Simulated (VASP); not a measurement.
**AlPt: single point with PBEsol**

Crystal: AlPt.

```
Al Pt
1.0
     3.06016    0.00000    0.00000
     0.00000    3.06016    0.00000
     0.00000    0.00000    3.06016
Al Pt
1 1
Direct
  0.97122 0.97874 0.96150
  0.52878 0.52126 0.53850
```

This cell differs from its parent crystal: atoms moved at random.

* Program: VASP 6.6.1
* Task: single point
* Functional: PBEsol
* Potentials or basis: VASP PAW PBE potentials, release 64 (Al, Pt)
* Cutoff: 520 eV
* k mesh: 12 × 12 × 12
* Occupations: gaussian, width 0.15 eV
* Spin: no spin polarisation

The pressure is 7.4 GPa and the largest force is 1.936 eV/Å.

Forces in eV/Å, atoms in the order of the input:
```
Al   1.098  0.859  1.343
Pt  -1.098 -0.859 -1.343
```

Stress tensor (GPa, compression positive):
```
7.52 3.84 6.08
3.84 8.50 4.73
6.08 4.73 6.16
```

Levels at points of the mesh, in eV from the Fermi level:
```tsv
k point	band 3	band 4	band 5	band 6	band 7	band 8	band 9	band 10	band 11	band 12
(0.00, 0.00, 0.00)	-5.93	-2.97	-2.75	-2.73	3.99	4.00	4.18	9.20	9.30	9.71
(0.50, 0.00, 0.00)	-5.36	-4.32	-4.20	-2.62	-0.99	6.13	8.70	8.76	9.51	10.63
(0.00, 0.50, 0.00)	-5.34	-4.32	-4.22	-2.60	-1.01	6.08	8.80	8.86	9.35	10.57
(0.00, 0.00, 0.50)	-5.38	-4.28	-4.21	-2.65	-0.95	6.21	8.58	8.60	9.77	10.68
(0.50, 0.50, 0.00)	-4.11	-4.06	-2.98	-2.91	-1.51	0.92	3.40	9.17	11.62	11.74
(0.00, 0.50, 0.50)	-4.10	-3.99	-3.09	-2.94	-1.50	0.97	3.42	9.02	11.73	11.99
(0.50, 0.00, 0.50)	-4.09	-3.95	-3.14	-2.96	-1.50	0.99	3.43	8.95	11.86	12.08
(0.50, 0.50, 0.50)	-6.65	-1.43	-1.41	0.63	1.61	1.65	1.72	4.84	6.26	6.32
```

Wall time 68 s on 1 thread of Intel(R) Xeon(R) 6975P-C (Granite Rapids) (shared host), peak memory 0.45 GiB.

Caveat: the cell differs from its parent crystal (atoms moved at random); the PAW data sets were made with another functional, which shifts forces and pressure a little; spin-orbit coupling is left out, which moves the levels of the heavy elements.
